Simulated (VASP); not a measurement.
# Ga2SiS (P6/mmm) in VASP: relaxation of cell and atoms with PBE

Aim: the relaxation of cell and atoms of Ga2SiS with PBE.

Everything below comes from runs of VASP 6.6.1. Logs are shortened: lines on timing, memory, paths and dates and some standing lists are left out, and cuts for length are marked.

### 1 The cell of the first run

Symmetry: P6/mmm, No. 191, hexagonal system. The conventional cell has a = 3.584 Å, b = 3.584 Å, c = 6.807 Å, α = 90.00°, β = 90.00°, γ = 120.00°. Ga (site symmetry -6m2) has 3 Ga at 2.07 Å and 3 S at 2.07 Å within 2.7 Å. Within 4.5 Å of Si (site symmetry 6/mmm) lie 2 S at 3.40 Å and 6 Si at 3.58 Å and 12 Ga at 3.98 Å. Within 2.7 Å of S (site symmetry 6/mmm) lie 6 Ga at 2.07 Å.

The cell was generated, and may not be a known phase.

### 2 Relaxation of cell and atoms, PBE

INCAR

```
SYSTEM = Ga2SiS
PREC = Accurate
ENCUT = 500
EDIFF = 1E-7
ISMEAR = 0
SIGMA = 0.15
LREAL = .False.
LASPH = .True.
NELM = 120
ALGO = Normal
ISIF = 3
LWAVE = .False.
LCHARG = .False.
GGA = PE
IBRION = 2
NSW = 36
EDIFFG = -0.08
GGA_COMPAT = .False.
NELMIN = 4
```

KPOINTS

```
regular mesh
0
Gamma
  5 5 2
  0 0 0
```

POSCAR

```
Ga2SiS
1.0
    3.5835417900      0.0000000000      0.0000000000
   -1.7917709000      3.1034382300      0.0000000000
    0.0000000000      0.0000000000      6.8073077600
Ga Si S
2 1 1
Direct
    0.3333333300      0.6666666700      0.0000000000
    0.6666666700      0.3333333300      0.0000000000
    0.0000000000      0.0000000000      0.5000000000
    0.0000000000      0.0000000000      0.0000000000
```

Potentials or basis: VASP PAW PBE potentials, release 64 (Ga_d, Si, S).

Command:

```bash
cat potpaw_PBE.64/Ga_d/POTCAR potpaw_PBE.64/Si/POTCAR potpaw_PBE.64/S/POTCAR > POTCAR
mpirun -np 1 vasp_std > vasp.out
```

OUTCAR:

```text
SYSTEM = Ga2SiS
   PREC = Accurate
   ENCUT = 500
   EDIFF = 1E-7
   ISMEAR = 0
   LREAL = .False.
   LASPH = .True.
   NELM = 120
   ISIF = 3
   GGA = PE
   IBRION = 2
   NSW = 36
   EDIFFG = -0.08
   NELMIN = 4

 ion  position               nearest neighbor table
   1  0.333  0.667  0.000-   2 2.07   4 2.07   2 2.07   4 2.07   4 2.07   2 2.07
   2  0.667  0.333  0.000-   1 2.07   4 2.07   1 2.07   4 2.07   4 2.07   1 2.07
   3  0.000  0.000  0.500-
   4  0.000  0.000  0.000-   1 2.07   2 2.07   2 2.07   1 2.07   2 2.07   1 2.07

  LATTYP: Found a hexagonal cell.
 ALAT       =     3.5835417900
 C/A-ratio  =     1.8996032861

  Lattice vectors:

 A1 = (   3.5835417900,   0.0000000000,   0.0000000000)
 A2 = (  -1.7917709000,   3.1034382300,   0.0000000000)
 A3 = (   0.0000000000,   0.0000000000,   6.8073077600)

Analysis of symmetry for initial positions (statically):
=====================================================================
 Subroutine PRICEL returns:
 Original cell was already a primitive cell.

 Routine SETGRP: Setting up the symmetry group for a
 hexagonal supercell.

 Subroutine GETGRP returns: Found 24 space group operations
 (whereof 24 operations were pure point group operations)
 out of a pool of 24 trial point group operations.

The static configuration has the point symmetry D_6h.

Analysis of symmetry for dynamics (positions and initial velocities):
=====================================================================
 Subroutine PRICEL returns:
 Original cell was already a primitive cell.

 Routine SETGRP: Setting up the symmetry group for a
 hexagonal supercell.

 Subroutine GETGRP returns: Found 24 space group operations
 (whereof 24 operations were pure point group operations)
 out of a pool of 24 trial point group operations.

The dynamic configuration has the point symmetry D_6h.

 Subroutine INISYM returns: Found 24 space group operations
 (whereof 24 operations are pure point group operations),
 and found     1 'primitive' translations

----------------------------------------------------------------------------------------

                                     Primitive cell

  volume of cell :      75.7061

  direct lattice vectors                    reciprocal lattice vectors
     3.583541790  0.000000000  0.000000000     0.279053534  0.161111633  0.000000000
    -1.791770900  3.103438230  0.000000000     0.000000000  0.322223265  0.000000000
     0.000000000  0.000000000  6.807307760     0.000000000  0.000000000  0.146900953

  length of vectors
     3.583541790  3.583541796  6.807307760     0.322223266  0.322223265  0.146900953

  position of ions in fractional coordinates (direct lattice)
     0.333333330  0.666666670  0.000000000
     0.666666670  0.333333330  0.000000000
     0.000000000  0.000000000  0.500000000
     0.000000000  0.000000000  0.000000000

  ion indices of the primitive-cell ions
   primitive index   ion index
                 1           1
                 2           2
                 3           3
                 4           4

----------------------------------------------------------------------------------------

 KPOINTS: regular mesh

Automatic generation of k-mesh.
 Grid dimensions read from file:
 generate k-points for:    5    5    2

 Generating k-lattice:

  Cartesian coordinates                     Fractional coordinates (reciprocal lattice)
     0.055810707  0.032222327  0.000000000     0.200000000 -0.000000000  0.000000000
     0.000000000  0.064444653  0.000000000     0.000000000  0.200000000  0.000000000
     0.000000000  0.000000000  0.073450477     0.000000000  0.000000000  0.500000000

  Length of vectors
     0.064444653  0.064444653  0.073450477

  Shift w.r.t. Gamma in fractional coordinates (k-lattice)
     0.000000000  0.000000000  0.000000000

 Subroutine IBZKPT returns following result:
 ===========================================

 Found     10 irreducible k-points:

 Following reciprocal coordinates:
            Coordinates               Weight
  0.000000  0.000000  0.000000      1.000000
  0.200000 -0.000000  0.000000      6.000000
  0.400000 -0.000000  0.000000      6.000000
  0.200000  0.200000  0.000000      6.000000
  0.400000  0.200000  0.000000      6.000000
  0.000000  0.000000  0.500000      1.000000
  0.200000 -0.000000  0.500000      6.000000
  0.400000 -0.000000  0.500000      6.000000
  0.200000  0.200000  0.500000      6.000000
  0.400000  0.200000  0.500000      6.000000
   k-points           NKPTS =     10   k-points in BZ     NKDIM =     10   number of bands    NBANDS=     22
   number of dos      NEDOS =    301   number of ions     NIONS =      4
   total plane-waves  NPLWV =  39200
   dimension x,y,z NGX =    28 NGY =   28 NGZ =   50
   dimension x,y,z NGXF=    56 NGYF=   56 NGZF=  100
   ions per type =               2   1   1
   NGX,Y,Z   is equivalent  to a cutoff of  12.99, 12.99, 12.21 a.u.
   NGXF,Y,Z  is equivalent  to a cutoff of  25.98, 25.98, 24.42 a.u.
 SYSTEM =  Ga2SiS
   PREC   = accura    normal or accurate (medium, high low for compatibility)
   ISTART =      0    job   : 0-new  1-cont  2-samecut
   ICHARG =      2    charge: 1-file 2-atom 10-const
   ISPIN  =      1    spin polarized calculation?
   LNONCOLLINEAR =      F non collinear calculations
   LSORBIT =      F    spin-orbit coupling
   LASPH  =      T    aspherical Exc in radial PAW
   ENCUT  =  500.0 eV  36.75 Ry    6.06 a.u.   6.53  6.53 12.41*2*pi/ulx,y,z
   NELM   =    120;   NELMIN=  4; NELMDL= -5     # of ELM steps
   EDIFF  = 0.1E-06   stopping-criterion for ELM
   LREAL  =      F    real-space projection
   EDIFFG = -.8E-01   stopping-criterion for IOM
   NSW    =     36    number of steps for IOM
   IBRION =      2    ionic relax: 0-MD 1-quasi-New 2-CG
   NFREE  =      1    steps in history (QN), initial steepest desc. (CG)
   ISIF   =      3    stress and relaxation
   ISYM   =      2    0-nonsym 1-usesym 2-fastsym
   POTIM  = 0.5000    time-step for ionic-motion
   TEBEG  =    0.0;   TEEND  =   0.0 temperature during run
   PSTRESS=    0.0 pullay stress
   NELECT =      36.0000    total number of electrons
   NUPDOWN=      -1.0000    fix difference up-down
   EMIN   =  10.00;   EMAX   =-10.00  energy-range for DOS
   EFERMI =   0.00;   METHOD = LEGACY
   ISMEAR =     0;   SIGMA  =   0.15  broadening in eV -4-tet -1-fermi 0-gaus
   EFERMI_NEDOS =   21; number of points for ismear=-14 and -15
   IALGO  =     38    algorithm
   IMIX   =      4    mixing-type and parameters
     AMIX     =   0.40;   BMIX     =  1.00
     AMIX_MAG =   1.60;   BMIX_MAG =  1.00
  volume/ion in A,a.u.               =      18.93       127.72
  Fermi-wavevector in a.u.,A,eV,Ry     =   1.277807  2.414706 22.215475  1.632791
  Thomas-Fermi vector in A             =   2.410386
   LORBIT       =      0    0 simple, 1 ext, 2 COOP (PROOUT), +10 PAW based schemes
   GGA     = PE    functional components
   LHFCALC =     F    Hartree Fock is set to
   AEXX    =    0.0000 exact exchange contribution
   IVDW    =     0    specifies the selected vdW correction
   LEPSILON=     F    determine dielectric tensor
   LRPA    =     F    only Hartree local field effects (RPA)
 conjugate gradient relaxation of ions
 non-spin polarized calculation
 Gauss-broadening in eV      SIGMA  =   0.15
  energy-cutoff  :      500.00
  volume of cell :       75.71
 maximum number of plane-waves:      1956
 NGX is ok and might be reduce to    28

--------------------------------------- Ionic step        1  -------------------------------------------

 number of electron      36.0000020 magnetization

 Free energy of the ion-electron system (eV)
  ---------------------------------------------------
  ext. energy  EPLUGINS =         0.00000000
  ---------------------------------------------------
  free energy    TOTEN  =        -0.81881650 eV

  energy without entropy =       -0.78217309  energy(sigma->0) =       -0.80049479

------------------------ aborting loop because EDIFF is reached ----------------------------------------

  FORCE on cell =-STRESS in cart. coord.  units (eV):
  Direction    XX          YY          ZZ          XY          YZ          ZX
  --------------------------------------------------------------------------------------
  -------------------------------------------------------------------------------------
  Total       50.4271196     50.4271197     -3.0795438     -0.0000001      0.0000000     -0.0000000
  in kB     1067.1949946   1067.1949976    -65.1727426     -0.0000017      0.0000000     -0.0000000
  external PRESSURE =     689.7390832 kB  Pullay stress =       0.0000000 kB
[... 95 lines left out ...]
  FREE ENERGIE OF THE ION-ELECTRON SYSTEM (eV)
  ---------------------------------------------------
  free  energy   TOTEN  =       -10.9662521745 eV

  energy  without entropy=      -10.9016469631  energy(sigma->0) =      -10.93394957

 E-fermi :   5.7287     XC(G=0): -10.0906

 val. band max:        5.6926490937   @ k =   0.2000  -0.0000   0.5000
 cond. band min:       5.9884291403   @ k =   0.2000  -0.0000   0.5000
 fundamental gap:      0.2957800466
 Fermi energy:         5.7286549519

 k-point     1 :       0.0000    0.0000    0.0000
  band No.  band energies     occupation
      1     -11.1339      2.00000
      2      -9.3207      2.00000
      3      -9.3207      2.00000
      4      -9.2909      2.00000
      5      -9.2906      2.00000
      6      -9.2906      2.00000
[... 239 lines left out ...]
     21       8.4721      0.00000
     22      10.2721      0.00000

 E-fermi :   5.1539     XC(G=0):  -9.7327

 val. band max:        5.1183087032   @ k =   0.4000  -0.0000   0.5000
 cond. band min:       5.3262199287   @ k =   0.2000  -0.0000   0.5000
 fundamental gap:      0.2079112255
 Fermi energy:         5.1539265241

 k-point     1 :       0.0000    0.0000    0.0000
  band No.  band energies     occupation
      1     -11.2375      2.00000
      2      -9.9958      2.00000
      3      -9.9958      2.00000
      4      -9.9789      2.00000
      5      -9.9789      2.00000
      6      -9.9557      2.00000
[... 239 lines left out ...]
     21       7.3964      0.00000
     22       8.4221      0.00000

[... ionic steps 4 to 17 ...]

--------------------------------------- Ionic step       18  -------------------------------------------

 number of electron      35.9999972 magnetization

------------------------ aborting loop because EDIFF is reached ----------------------------------------
[... 71 lines left out ...]
--------------------------------------- Ionic step       20  -------------------------------------------

 number of electron      36.0000044 magnetization

 Free energy of the ion-electron system (eV)
  ---------------------------------------------------
  ext. energy  EPLUGINS =         0.00000000
  ---------------------------------------------------
  free energy    TOTEN  =       -13.35505498 eV

  energy without entropy =      -13.33367467  energy(sigma->0) =      -13.34436482

 E-fermi :   4.2973     XC(G=0):  -9.2560

 val. band max:        4.2126235573   @ k =   0.2000  -0.0000   0.5000
 cond. band min:       4.3016365762   @ k =   0.4000  -0.0000   0.5000
 fundamental gap:      0.0890130189
 Fermi energy:         4.2972819601

 k-point     1 :       0.0000    0.0000    0.0000
  band No.  band energies     occupation
      1     -11.6544      2.00000
      2     -10.9714      2.00000
      3     -10.9714      2.00000
      4     -10.9611      2.00000
      5     -10.9611      2.00000
      6     -10.9293      2.00000
[... 270 lines left out ...]
  FREE ENERGIE OF THE ION-ELECTRON SYSTEM (eV)
  ---------------------------------------------------
  free  energy   TOTEN  =       -13.3550549750 eV

  energy  without entropy=      -13.3336746668  energy(sigma->0) =      -13.34436482

 reached required accuracy - stopping structural energy minimisation
```

Run time: 3.7 min. Hardware: 1 thread of Intel Xeon 8481C, shared host; peak memory 0.21 GiB.

Results:

* Free energy: -13.3551 eV
* Relaxed volume: 24.17 Å³/atom
* Relaxed cell: a = 5.181 Å, b = 5.181 Å, c = 4.159 Å, α = 90.00°, β = 90.00°, γ = 120.00°
* Space group after relaxing (to 0.1 Å): P6/mmm (No. 191)
* Pressure after relaxing: 0.0 GPa
* Band gap on the k mesh: zero (bands 18 and 19 overlap by 2.05 eV)

Final structure:
```
Ga Si S
1.0
     5.18141    0.00000    0.00000
    -2.59070    4.48723    0.00000
     0.00000    0.00000    4.15876
Ga Si S
2 1 1
Direct
  0.33333 0.66667 0.00000
  0.66667 0.33333 0.00000
  0.00000 0.00000 0.50000
  0.00000 0.00000 0.00000
```

Caveat: the k points lie up to 0.76 Å⁻¹ apart in the final cell, too coarse for converged energies and pressures of a metal; the volume moved by over 15 % at a fixed basis, so the end points are rough.

The gap in the log of VASP goes by the Fermi energy; the results here count the filled bands.